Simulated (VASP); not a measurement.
Wanted: the native input for a VASP 6.6.1 run.

| Quantity | Value |
| --- | --- |
| Task | relaxation of cell and atoms |
| Functional | PBE |
| Potentials or basis | VASP PAW PBE potentials, release 64 (Zr_sv, Si) |
| Cutoff | 600 eV |
| k mesh | 6 × 6 × 6 |
| Occupations | gaussian, width 0.1 eV |
| Spin | no spin polarisation |
| Dipole correction | no |
| Further INCAR settings | ALGO = Normal; EDIFF = 1e-06; IBRION = 2; EDIFFG = -0.04; NSW = 90; ISIF = 3 |

The structure of Zr2Si lies in POSCAR:

```
Zr2Si
1.0
    0.0000000000      2.9883396400      2.9883396400
    2.9883396400      0.0000000000      2.9883396400
    2.9883396400      2.9883396400      0.0000000000
Zr Si
2 1
Direct
    0.0000000000      0.0000000000      0.0000000000
    0.7500000000      0.7500000000      0.7500000000
    0.2500000000      0.2500000000      0.2500000000
```

The cell was generated, and may not be a known phase.

The input as run:

INCAR

```
PREC     = Accurate       # precision mode
ENCUT    = 600            # plane-wave cutoff, eV
EDIFF    = 1E-6           # SCF threshold, eV
ISMEAR   = 0              # smearing method
SIGMA    = 0.1            # smearing width, eV
LREAL    = F              # projectors in reciprocal space
LASPH    = T              # aspherical terms in the spheres
NELM     = 60             # most SCF steps
ALGO     = Normal         # electronic algorithm
ISIF     = 3              # what is computed and relaxed
LWAVE    = F              # write WAVECAR
LCHARG   = F              # write CHGCAR
GGA      = PE             # functional
IBRION   = 2              # ionic algorithm
NSW      = 90             # ionic steps
EDIFFG   = -0.04          # ionic threshold
```

KPOINTS

```
Automatic mesh
0
Gamma
  6 6 6
```

Potentials or basis: VASP PAW PBE potentials, release 64 (Zr_sv, Si).

Command:

```bash
$ cat potpaw_PBE.64/Zr_sv/POTCAR potpaw_PBE.64/Si/POTCAR > POTCAR
$ mpirun -np 1 vasp_std > vasp.out
```

It gave:

| Quantity | Value |
| --- | --- |
| Relaxed volume | 23.14 Å³/atom |
| Relaxed cell | a = 4.613 Å, b = 4.613 Å, c = 4.613 Å, α = 60.00°, β = 60.00°, γ = 60.00° |
| Space group after relaxing (to 0.1 Å) | F-43m (No. 216) |
| Energy gained by relaxing | 425.5 meV/atom |
| Ionic steps | 4 |
| Pressure after relaxing | 0.1 GPa |
| Band gap on the k mesh | zero (bands 14 and 15 overlap by 0.35 eV) |

Caveat: the volume moved by over 15 % at a fixed basis, so the end points are rough.

It took 2.4 min on 1 thread of Intel Xeon 8259CL, with other jobs on the host, peak memory 0.22 GiB.
